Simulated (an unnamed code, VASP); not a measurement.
# Na2C3: VASP beside the unnamed code

```
Na C
1.0
     5.42297    0.00000    0.00000
    -2.71148    4.69643    0.00000
     0.00000    0.00000    4.28099
Na C
2 3
Direct
  0.33333 0.66667 0.41632
  0.66667 0.33333 0.58368
  0.15153 0.00000 0.50000
  0.00000 0.15153 0.50000
  0.84847 0.84847 0.50000
```

Alike in both runs: task relaxation of cell and atoms; functional PBE; k mesh 6 × 6 × 6; occupations gaussian, width 0.02 eV; no spin polarisation.

|  | VASP | unnamed code |
| --- | --- | --- |
| version | VASP 6.6.1 | unnamed code |
| potentials or method | VASP PAW PBE potentials, release 64 (Na_pv, C), cutoff 600 eV | scalar-relativistic, plane waves, PAW |
| valence electrons in the cell | 26 | 30 |

The unnamed code gave:

- gap on the k mesh at the Fermi level, each at its own relaxed structure (eV): 2.46
- relaxed volume (Å³/atom): 28.47
- relaxed cell length with the largest relative difference (Å): 5.472

Problem. Which values does VASP return?

Solution. gap on the k mesh at the Fermi level, each at its own relaxed structure (eV): 2.30; relaxed volume (Å³/atom): 25.66; relaxed cell length with the largest relative difference (Å): 4.966.

One of these differences is far larger than is usual between the two programs; its cause wasn't traced. VASP's potentials hold 26 valence electrons a cell and the unnamed code's 30, so a difference there can come from the potentials and not from the codes.

Noted on VASP's run: the volume moved by over 15 %.

Time and hardware:

|  | VASP | unnamed code |
| --- | --- | --- |
| wall time | not given | 182 s |
| run on | 1 core | 1 thread |
| processor | AMD EPYC 7R43 (Zen 3) | Arm Neoverse V1 |
| launch command | `mpirun -np 1 vasp_std > vasp.out` | `dft run input.yaml --threads 1 --pin off --max-ram 2560MiB --backend cpu --events-out ev --progress --plain --runs-dir out` |

Each time is that of a single run on a host shared with other jobs, which can slow it. The unnamed code's time covers its whole relaxation, of 20 steps. The unnamed code was a development build. These times show the scale of the cost.
